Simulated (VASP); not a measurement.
Write the native input for VASP 6.6.1 that does the following.

- Task: single point
- Functional: PBEsol
- Potentials or basis: VASP PAW PBE potentials, release 64 (Rb_sv, Cl)
- Cutoff: 500 eV
- k mesh: 7 × 7 × 7
- Occupations: fermi-dirac, width 0.05 eV
- Spin: no spin polarisation
- Dipole correction: no
- Further INCAR settings: ALGO = Normal; EDIFF = 1e-06; NBANDS = 15

The structure of RbCl lies in POSCAR:

```
RbCl
1.0
    0.0000000000      3.3382123806      3.3382123806
    3.3382123806      0.0000000000      3.3382123806
    3.3382123806      3.3382123806      0.0000000000
Rb Cl
1 1
Direct
    0.0000000000      0.0000000000      0.0000000000
    0.5000000000      0.5000000000      0.5000000000
```

This cell differs from its parent crystal: volume scaled by 1.06.

These files were run (other wordings do the same):

INCAR

```
ALGO = Normal
EDIFF = 1E-6
ENCUT = 500
GGA = PS
GGA_COMPAT = False
ISIF = 2
ISMEAR = -1
LASPH = True
LCHARG = False
LREAL = False
LWAVE = False
NBANDS = 15
NELM = 120
PREC = Accurate
SIGMA = 0.05
```

KPOINTS

```
k-points
0
Gamma
  7 7 7
```

Potentials or basis: VASP PAW PBE potentials, release 64 (Rb_sv, Cl).

Launch:

```sh
$ cat potpaw_PBE.64/Rb_sv/POTCAR potpaw_PBE.64/Cl/POTCAR > POTCAR
$ mpirun -np 1 vasp_std > vasp.out
```

It gave:

```json
{
 "Pressure": "-0.9 GPa",
 "Band gap on the k mesh": "4.72 eV, direct"
}
```

Caveat: the PAW data sets were made with another functional, which shifts forces and pressure a little.

Wall time 14 s on 1 thread of AMD EPYC 9R45 96-Core Processor (Zen 5), on a shared host, peak memory 0.17 GiB.
